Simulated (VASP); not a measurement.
Here is a VASP 6.6.1 calculation.

INCAR

```
PREC = Accurate
ENCUT = 500
EDIFF = 1E-6
ISMEAR = -1
SIGMA = 0.1
LREAL = F
LASPH = T
NELM = 120
ALGO = Normal
ISIF = 2
LWAVE = F
LCHARG = F
GGA = PE
NBANDS = 12
GGA_COMPAT = F
```

KPOINTS

```
Automatic mesh
0
Gamma
  16 16 16
```

POSCAR

```
Nb
1.0
    2.7219351117      0.0000000000      0.0000000000
    0.0000000000      2.7219351117      0.0000000000
    0.0000000000      0.0000000000      2.7219351117
Nb
1
Direct
    0.0000000000      0.0000000000      0.0000000000
```

Potentials or basis: VASP PAW PBE potentials, release 64 (Nb_sv).

Command:

```sh
$ cat potpaw_PBE.64/Nb_sv/POTCAR > POTCAR
$ mpirun -np 1 vasp_std > vasp.out
```

Question: What does it give for the band gap on the k mesh?

Answer: Zero (an odd number of electrons rules out a gap without spin polarisation).

Question: Predict the pressure.

Answer: -0.2 GPa.

Time and hardware: the PBE single point behind this took 18 s of wall time on one MPI rank of Intel Xeon 8481C. The host was shared, so the time is rough.
